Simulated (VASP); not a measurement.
# PPt18S35 (a cell with a defect) in VASP: further runs, part 2 of 2

VASP 6.6.1. Earlier steps stand in the parts before.

## Step 3: Single point, PBE, collinear spin

Input file INCAR:

```
  PREC = Accurate
  ENCUT = 400
  EDIFF = 1E-6
  ISMEAR = 0
  SIGMA = 0.05
  LREAL = Auto
  LASPH = True
  NELM = 200
  ALGO = Normal
  ISIF = 2
  LWAVE = False
  LCHARG = False
  ISPIN = 2
  MAGMOM = 0.2 0 0.2 0 0 0 0 0 0.2 0 0 0 0 0 0 0 0 0 0.2 0 0 0 0 0 0 0 0 0 0 0 0 0 0 0 0 0 0 0 0 0 0 0 0 0 0 0 0 0 0 0 0 0 0 0
  LORBIT = 11
  LMAXMIX = 4
  GGA = PE
  NBANDS = 234
  GGA_COMPAT = False
  LUSENCCL = False
```

Input file KPOINTS:

```
Automatic mesh
0
Gamma
  3 3 1
```

Input file POSCAR:

```
PPt18S35
1.0
   10.6296000000      0.0000000000      0.0000000000
   -5.3148000000      9.2055040000      0.0000000000
    0.0000000000      0.0000000000     10.0776000000
Pt P S
18 1 35
Direct
    0.0000824294     -0.0000055602      0.0095486048
    0.0001913253      0.0002090129      0.4941529447
    0.0000813285      0.3334870989      0.0095390395
    0.0001908904      0.3333789103      0.4941576957
   -0.0002329574      0.6665831790      0.0029046249
    0.0001959595      0.6667969898      0.4954344868
    0.3335070308      0.0000623296      0.0052070915
    0.3334369729      0.0001335927      0.4944865122
    0.3335769522      0.3334873620      0.0095444495
    0.3333613499      0.3333788791      0.4941544034
    0.3335060902      0.6668411430      0.0052056572
    0.3334369278      0.6667010308      0.4944842668
    0.6667269103      0.0000626033      0.0052064709
    0.6668690867      0.0001336403      0.4944846197
    0.6669851852      0.3338022139      0.0029036297
    0.6667729921      0.3333739503      0.4954335232
    0.6669847654      0.6665834361      0.0029094278
    0.6667727890      0.6667967381      0.4954299771
    0.1112462202      0.2223225789      0.1279702924
    0.1112482554      0.2223216759      0.6172986067
    0.1111700129      0.5569230665      0.1276275717
    0.1113421404      0.5551684969      0.6178504070
    0.1111721120      0.8876454903      0.1276343916
    0.1113402777      0.8895720094      0.6178474667
    0.4459248466      0.2223983040      0.1276328497
    0.4439989014      0.2222302655      0.6178482144
    0.4459203929      0.5569242272      0.1276323697
    0.4439993623      0.5551684185      0.6178456298
    0.4445796952      0.8889894055      0.1262039042
    0.4445809006      0.8889908094      0.6177755628
    0.7766455424      0.2223995892      0.1276290123
    0.7784013938      0.2222291965      0.6178503525
    0.7779125462      0.5556558723      0.1242025798
    0.7779123528      0.5556570638      0.6186505681
    0.7766442633      0.8876490208      0.1276348575
    0.7784019981      0.8895707817      0.6178452193
    0.2214330305      0.1121373081      0.3709060148
    0.2209637624      0.1126047067      0.8867682557
    0.2214316568      0.4426894830      0.3709114225
    0.2209642452      0.4417545391      0.8867658171
    0.2225037469      0.7779498927      0.3724356666
    0.2227577999      0.7780780161      0.8813075413
    0.5556190952      0.1110650868      0.3724362091
    0.5554914549      0.1108113736      0.8813076241
    0.5562229154      0.4448083389      0.3733407638
    0.5600617852      0.4467333981      0.8766852198
    0.5556194469      0.7779503419      0.3724323459
    0.5554918587      0.7780769880      0.8813098818
    0.8908803032      0.1121380389      0.3709095583
    0.8918133510      0.1126041206      0.8867673703
    0.8887605447      0.4448102079      0.3733447238
    0.8868371547      0.4467318685      0.8766812946
    0.8887608564      0.7773461402      0.3733404242
    0.8868361945      0.7735064763      0.8766868449
```

Potentials or basis: VASP PAW PBE potentials, release 64 (Pt, P, S).

Command:

```bash
cat potpaw_PBE.64/Pt/POTCAR potpaw_PBE.64/P/POTCAR potpaw_PBE.64/S/POTCAR > POTCAR
mpirun -np 1 vasp_std > vasp.out
```

OUTCAR:

```text
PREC = Accurate
   ENCUT = 400
   EDIFF = 1E-6
   ISMEAR = 0
   LREAL = Auto
   LASPH = True
   NELM = 200
   ISIF = 2
   ISPIN = 2
   LORBIT = 11
   GGA = PE

 ion  position               nearest neighbor table
   1  0.000  1.000  0.010-  19 2.37  35 2.38  23 2.38  50 2.38  38 2.38  54 2.48
   2  0.000  0.000  0.494-  49 2.39  37 2.39  53 2.39  20 2.39  24 2.39  36 2.39
   3  0.000  0.333  0.010-  19 2.37  21 2.38  31 2.38  50 2.38  40 2.38  52 2.48
   4  0.000  0.333  0.494-  39 2.39  49 2.39  51 2.39  20 2.39  32 2.39  22 2.39
   5  1.000  0.667  0.003-  33 2.38  54 2.39  52 2.39  42 2.39  21 2.39  23 2.39
   6  0.000  0.667  0.495-  51 2.39  53 2.39  41 2.39  24 2.39  22 2.39  34 2.39
[... 10 lines left out ...]
  17  0.667  0.667  0.003-  33 2.38  46 2.39  54 2.39  48 2.39  27 2.39  35 2.39
[... 35 lines left out ...]
  53  0.889  0.777  0.373-   6 2.39  18 2.39   2 2.39
  54  0.887  0.774  0.877-   5 2.39  17 2.39   1 2.48

  LATTYP: Found a hexagonal cell.
 ALAT       =    10.6296000000
 C/A-ratio  =     0.9480695417

  Lattice vectors:

 A1 = (  10.6296000000,   0.0000000000,   0.0000000000)
 A2 = (  -5.3148000000,   9.2055040000,   0.0000000000)
 A3 = (   0.0000000000,   0.0000000000,  10.0776000000)

Analysis of symmetry for initial positions (statically):
=====================================================================
 Subroutine PRICEL returns:
 Original cell was already a primitive cell.

 Routine SETGRP: Setting up the symmetry group for a
 hexagonal supercell.

 Subroutine GETGRP returns: Found  6 space group operations
 (whereof  1 operations were pure point group operations)
 out of a pool of 24 trial point group operations.

The static configuration has the point symmetry C_1 .
 The point group associated with its full space group is C_3v.

[... 270 lines left out ...]
      1      -8.4623      1.00000
      2      -7.9939      1.00000
      3      -7.2922      1.00000
      4      -7.2865      1.00000
      5      -7.2864      1.00000
      6      -7.2668      1.00000
[... 625 lines left out ...]
    208       8.3133      0.00000
    209       8.3351      0.00000
 Fermi energy:         6.8720345695

 spin component 2

 k-point     1 :       0.0000    0.0000    0.0000
  band No.  band energies     occupation
      1      -8.4618      1.00000
      2      -7.9935      1.00000
      3      -7.2916      1.00000
      4      -7.2860      1.00000
      5      -7.2859      1.00000
      6      -7.2663      1.00000
[... 625 lines left out ...]
    208       8.3139      0.00000
    209       8.3356      0.00000
 [bands above 209 left out]

------------------------ aborting loop because EDIFF is reached ----------------------------------------

  FORCE on cell =-STRESS in cart. coord.  units (eV):
  Direction    XX          YY          ZZ          XY          YZ          ZX
  --------------------------------------------------------------------------------------
  -------------------------------------------------------------------------------------
  Total       27.9826355     27.9826377     11.6016818      0.0000000      0.0000000      0.0000000
  in kB       45.4650412     45.4650448     18.8499378      0.0000000      0.0000000      0.0000000
  external PRESSURE =      36.5933412 kB  Pullay stress =       0.0000000 kB

 VOLUME and BASIS-vectors are now :
 -----------------------------------------------------------------------------
  energy-cutoff  :      400.00
  volume of cell :      986.10
      direct lattice vectors                 reciprocal lattice vectors
    10.629600000  0.000000000  0.000000000     0.094076917  0.054315331 -0.000000000
    -5.314800000  9.205504000  0.000000000     0.000000000  0.108630663  0.000000000
     0.000000000  0.000000000 10.077600000     0.000000000 -0.000000000  0.099229975

 POSITION                                       TOTAL-FORCE (eV/Angst)
 -----------------------------------------------------------------------------------
     -5.31389      9.20545      0.09623         0.000000     -0.010184     -0.004415
      0.00092      0.00192      4.97988        -0.000000      0.000462     -0.003307
     -1.77155      3.06992      0.09613        -0.008820      0.005092     -0.004415
     -1.76981      3.06892      4.97992         0.000400     -0.000231     -0.003307
      7.08437      6.13623      0.02927        -0.003560     -0.002055     -0.002758
     -3.54181      6.13820      4.99279        -0.001142     -0.000659      0.000290
[... 46 lines left out ...]
      5.31573      7.15586      3.76238        -0.000000      0.000820      0.041129
      5.31568      7.12052      8.83490         0.000000     -0.008341      0.040676
 -----------------------------------------------------------------------------------
    total drift:                               -0.171867     -0.000487     -0.023882

  FREE ENERGIE OF THE ION-ELECTRON SYSTEM (eV)
  ---------------------------------------------------
  free  energy   TOTEN  =      -277.4837208776 eV

  energy  without entropy=     -277.4616692941  energy(sigma->0) =     -277.47269509

 total charge

# of ion       s       p       d       tot
------------------------------------------
    1        0.712   0.789   8.006   9.507
    2        0.697   0.785   7.980   9.462
    3        0.712   0.789   8.006   9.507
    4        0.697   0.785   7.980   9.462
    5        0.695   0.781   7.980   9.457
    6        0.696   0.782   7.981   9.459
[... 46 lines left out ...]
   53        1.365   2.269   0.000   3.634
   54        1.365   2.275   0.000   3.641
--------------------------------------------------
tot         61.437  94.818 143.736 299.991

 magnetization (x)

# of ion       s       p       d       tot
------------------------------------------
    1        0.000   0.000   0.000   0.001
    2       -0.000   0.000  -0.000  -0.000
    3        0.000   0.000   0.000   0.001
    4       -0.000   0.000  -0.000  -0.000
    5       -0.000   0.000  -0.000  -0.000
    6       -0.000   0.000  -0.000  -0.000
[... 46 lines left out ...]
   53        0.000   0.000   0.000   0.000
   54        0.000   0.001   0.000   0.001
--------------------------------------------------
tot          0.001   0.015   0.002   0.017
```

stdout:

```text
Offloading initialized ...    1 GPUs detected
 POSCAR found type information on POSCAR PtP S
 POSCAR found :  3 types and      54 ions
 scaLAPACK will be used selectively (only on CPU)
 LDA part: xc-table for (Slater+PW92), standard interpolation
 POSCAR, INCAR and KPOINTS ok, starting setup
 FFT: planning ... GRIDC
 FFT: planning ... GRID_SOFT
 FFT: planning ... GRID
 WAVECAR not read
 entering main loop
```

Wall time 7.1 min (1 × NVIDIA H100 80GB with 1 thread of AMD EPYC 7R13 (Zen 3), shared host); peak memory 2 GiB.

Results:

```yaml
Free_energy: -277.4837 eV
Pressure: 3.7 GPa
Largest_force: 0.044 eV/Å
Net_moment: 0.03 μB per cell
Valence_electrons_inside_the_program's_atomic_spheres: Pt 9.51, 9.46, 9.45 (each value once); P 2.41; S 3.64, 3.63 (each value once)
```

Forces on the atoms (eV/Å):
```
Pt   0.000 -0.010 -0.004
Pt   0.000  0.000 -0.003
Pt  -0.009  0.005 -0.004
Pt   0.000  0.000 -0.003
Pt  -0.004 -0.002 -0.003
Pt  -0.001 -0.001  0.000
Pt  -0.001  0.001  0.001
Pt   0.002 -0.001  0.001
Pt   0.009  0.005 -0.004
Pt   0.000  0.000 -0.003
Pt   0.000 -0.002  0.001
Pt   0.000  0.002  0.001
Pt   0.001  0.001  0.001
Pt  -0.002 -0.001  0.001
Pt   0.000  0.004 -0.003
Pt   0.000  0.001  0.000
Pt   0.004 -0.002 -0.003
Pt   0.001 -0.001  0.000
P    0.000  0.000 -0.037
S    0.000  0.000 -0.043
S    0.003 -0.003 -0.039
S    0.000 -0.001 -0.040
S   -0.001  0.004 -0.039
S   -0.001  0.000 -0.040
S   -0.004 -0.001 -0.039
S    0.000  0.000 -0.040
S   -0.003 -0.003 -0.039
S    0.000 -0.001 -0.040
S    0.000  0.000 -0.041
S    0.000  0.000 -0.040
S    0.004 -0.001 -0.039
S    0.000  0.000 -0.040
S    0.000  0.000 -0.042
S    0.000  0.000 -0.041
S    0.001  0.004 -0.039
S    0.001  0.000 -0.040
S    0.001  0.000  0.040
S   -0.001  0.000  0.044
S    0.000  0.001  0.040
S    0.000 -0.001  0.044
S   -0.001 -0.001  0.040
S   -0.001  0.000  0.040
S    0.000  0.001  0.040
S    0.000  0.001  0.040
S   -0.001  0.000  0.041
S    0.007  0.004  0.041
S    0.001 -0.001  0.040
S    0.001  0.000  0.040
S   -0.001  0.000  0.040
S    0.001  0.000  0.044
S    0.001  0.000  0.041
S   -0.007  0.004  0.041
S    0.000  0.001  0.041
S    0.000 -0.008  0.041
```

Caveat: the k points lie up to 0.62 Å⁻¹ apart.

## Step 4: Single point, PBE, collinear spin

Input file INCAR:

```
ALGO     = Normal         # electronic algorithm
EDIFF    = 1E-6           # SCF threshold, eV
ENCUT    = 400            # plane-wave cutoff, eV
GGA      = PE             # functional
GGA_COMPAT= False        
ISIF     = 2              # what is computed and relaxed
ISMEAR   = 0              # smearing method
ISPIN    = 2              # spin polarisation
LASPH    = True           # aspherical terms in the spheres
LCHARG   = False          # write CHGCAR
LMAXMIX  = 4              # l up to which the mixer works
LORBIT   = 11             # projections on sites
LREAL    = Auto         
LUSENCCL = False        
LWAVE    = False          # write WAVECAR
MAGMOM   = 0.2 0 0.2 0 0 0 0 0 0.2 0 0 0 0 0 0 0 0 0 0.2 0 0 0 0 0 0 0 0 0 0 0 0 0 0 0 0 0 0 0 0 0 0 0 0 0 0 0 0 0 0 0 0 0 0 0 # initial moments
NBANDS   = 234            # bands
NELECT   = 396.0        
NELM     = 200            # most SCF steps
PREC     = Accurate       # precision mode
SIGMA    = 0.05           # smearing width, eV
```

Input file KPOINTS:

```
k-points
0
Gamma
  3 3 1
```

POSCAR is that of step 3.

Potentials or basis: VASP PAW PBE potentials, release 64 (Pt, P, S).

Command:

```bash
cat potpaw_PBE.64/Pt/POTCAR potpaw_PBE.64/P/POTCAR potpaw_PBE.64/S/POTCAR > POTCAR
mpirun -np 1 vasp_std > vasp.out
```

OUTCAR:

```text
EDIFF = 1E-6
   ENCUT = 400
   GGA = PE
   ISIF = 2
   ISMEAR = 0
   ISPIN = 2
   LASPH = True
   LORBIT = 11
   LREAL = Auto
   NELECT = 396.0
   NELM = 200
   PREC = Accurate

 ion  position               nearest neighbor table
   1  0.000  1.000  0.010-  19 2.37  35 2.38  23 2.38  50 2.38  38 2.38  54 2.48
   2  0.000  0.000  0.494-  49 2.39  37 2.39  53 2.39  20 2.39  24 2.39  36 2.39
   3  0.000  0.333  0.010-  19 2.37  21 2.38  31 2.38  50 2.38  40 2.38  52 2.48
   4  0.000  0.333  0.494-  39 2.39  49 2.39  51 2.39  20 2.39  32 2.39  22 2.39
   5  1.000  0.667  0.003-  33 2.38  54 2.39  52 2.39  42 2.39  21 2.39  23 2.39
   6  0.000  0.667  0.495-  51 2.39  53 2.39  41 2.39  24 2.39  22 2.39  34 2.39
[... 10 lines left out ...]
  17  0.667  0.667  0.003-  33 2.38  46 2.39  54 2.39  48 2.39  27 2.39  35 2.39
[... 35 lines left out ...]
  53  0.889  0.777  0.373-   6 2.39  18 2.39   2 2.39
  54  0.887  0.774  0.877-   5 2.39  17 2.39   1 2.48

  LATTYP: Found a hexagonal cell.
 ALAT       =    10.6296000000
 C/A-ratio  =     0.9480695417

  Lattice vectors:

 A1 = (  10.6296000000,   0.0000000000,   0.0000000000)
 A2 = (  -5.3148000000,   9.2055040000,   0.0000000000)
[... 1578 lines left out ...]

 VOLUME and BASIS-vectors are now :
 -----------------------------------------------------------------------------
  energy-cutoff  :      400.00
  volume of cell :      986.10
      direct lattice vectors                 reciprocal lattice vectors
    10.629600000  0.000000000  0.000000000     0.094076917  0.054315331 -0.000000000
    -5.314800000  9.205504000  0.000000000     0.000000000  0.108630663  0.000000000
     0.000000000  0.000000000 10.077600000     0.000000000 -0.000000000  0.099229975

 POSITION                                       TOTAL-FORCE (eV/Angst)
 -----------------------------------------------------------------------------------
     -5.31389      9.20545      0.09623         0.000000      0.138397     -0.244760
      0.00092      0.00192      4.97988         0.000000      0.029730      0.041595
     -1.77155      3.06992      0.09613         0.119855     -0.069198     -0.244760
     -1.76981      3.06892      4.97992         0.025747     -0.014865      0.041595
      7.08437      6.13623      0.02927         0.032847      0.018964      0.004057
     -3.54181      6.13820      4.99279        -0.023520     -0.013579      0.001836
[... 46 lines left out ...]
      5.31573      7.15586      3.76238         0.000000     -0.003348      0.029465
      5.31568      7.12052      8.83490         0.000000     -0.105798      0.015378
 -----------------------------------------------------------------------------------
    total drift:                               -0.172279     -0.000310     -0.024155

  FREE ENERGIE OF THE ION-ELECTRON SYSTEM (eV)
  ---------------------------------------------------
  free  energy   TOTEN  =      -270.5360843066 eV

  energy  without entropy=     -270.5360843066  energy(sigma->0) =     -270.53608431

 total charge

# of ion       s       p       d       tot
------------------------------------------
    1        0.713   0.790   8.019   9.522
    2        0.698   0.787   7.988   9.473
    3        0.713   0.790   8.019   9.522
    4        0.698   0.787   7.988   9.473
    5        0.696   0.784   7.986   9.466
    6        0.697   0.784   7.989   9.470
[... 46 lines left out ...]
   53        1.365   2.277   0.000   3.642
   54        1.364   2.292   0.000   3.656
--------------------------------------------------
tot         61.444  95.234 143.892 300.570

 magnetization (x)

# of ion       s       p       d       tot
------------------------------------------
    1       -0.000  -0.000  -0.000  -0.000
    2        0.000   0.000  -0.000   0.000
    3       -0.000  -0.000  -0.000  -0.000
    4        0.000   0.000  -0.000   0.000
    5       -0.000  -0.000   0.000  -0.000
    6       -0.000  -0.000  -0.000  -0.000
[... 46 lines left out ...]
   53       -0.000   0.000   0.000   0.000
   54        0.000  -0.000   0.000   0.000
--------------------------------------------------
tot         -0.000   0.000  -0.000  -0.000
```

stdout:

```text
Offloading initialized ...    1 GPUs detected
 POSCAR found type information on POSCAR PtP S
 POSCAR found :  3 types and      54 ions
 scaLAPACK will be used selectively (only on CPU)
 LDA part: xc-table for (Slater+PW92), standard interpolation
 POSCAR, INCAR and KPOINTS ok, starting setup
 FFT: planning ... GRIDC
 FFT: planning ... GRID_SOFT
 FFT: planning ... GRID
 WAVECAR not read
 entering main loop
 the old and the new charge density differ
 old charge density:   395.00000 new  396.00000
    0.780E+01
```

Wall time 6 min (1 × NVIDIA H100 80GB with 1 thread of AMD EPYC 7R13 (Zen 3), shared host); peak memory 2 GiB.

Results:

- Free energy: -270.5361 eV
- Largest force: 0.431 eV/Å
- Net moment: 0.00 μB per cell
- Valence electrons inside the program's atomic spheres: Pt 9.52, 9.47, 9.46 (each value once); P 2.43; S 3.64, 3.65, 3.63, 3.66 (each value once)

Forces in eV/Å, atoms in the order of the input:
```
Pt   0.000  0.138 -0.245
Pt   0.000  0.030  0.042
Pt   0.120 -0.069 -0.245
Pt   0.026 -0.015  0.042
Pt   0.033  0.019  0.004
Pt  -0.024 -0.014  0.002
Pt   0.004 -0.002 -0.034
Pt  -0.077  0.044  0.014
Pt  -0.120 -0.069 -0.245
Pt  -0.026 -0.015  0.042
Pt   0.000  0.005 -0.034
Pt   0.000 -0.089  0.014
Pt  -0.004 -0.002 -0.034
Pt   0.077  0.044  0.014
Pt   0.000 -0.038  0.004
Pt   0.000  0.027  0.002
Pt  -0.033  0.019  0.004
Pt   0.024 -0.014  0.002
P    0.000  0.000  0.431
S    0.000  0.000 -0.061
S   -0.009  0.019 -0.028
S    0.002  0.005 -0.032
S    0.012 -0.017 -0.028
S    0.005 -0.001 -0.032
S    0.021 -0.002 -0.028
S    0.004 -0.004 -0.032
S    0.009  0.019 -0.028
S   -0.002  0.005 -0.032
S    0.000  0.000 -0.030
S    0.000  0.000  0.074
S   -0.021 -0.002 -0.028
S   -0.004 -0.004 -0.032
S    0.000  0.000 -0.097
S    0.000  0.000 -0.024
S   -0.012 -0.017 -0.028
S   -0.005 -0.001 -0.032
S    0.070 -0.040  0.009
S   -0.032  0.018  0.079
S    0.000  0.081  0.009
S    0.000 -0.037  0.079
S    0.031  0.018  0.061
S   -0.018 -0.011  0.046
S    0.000 -0.036  0.061
S    0.000  0.021  0.046
S    0.003  0.002  0.029
S    0.092  0.053  0.015
S   -0.031  0.018  0.061
S    0.018 -0.011  0.046
S   -0.070 -0.040  0.009
S    0.032  0.018  0.079
S   -0.003  0.002  0.029
S   -0.092  0.053  0.015
S    0.000 -0.003  0.029
S    0.000 -0.106  0.015
```

Caveat: the k points lie up to 0.62 Å⁻¹ apart; the cell carries a net charge on a neutralising background, which shifts energy and pressure; the cell is charged against a uniform background, so pressure and absolute levels hang on convention.
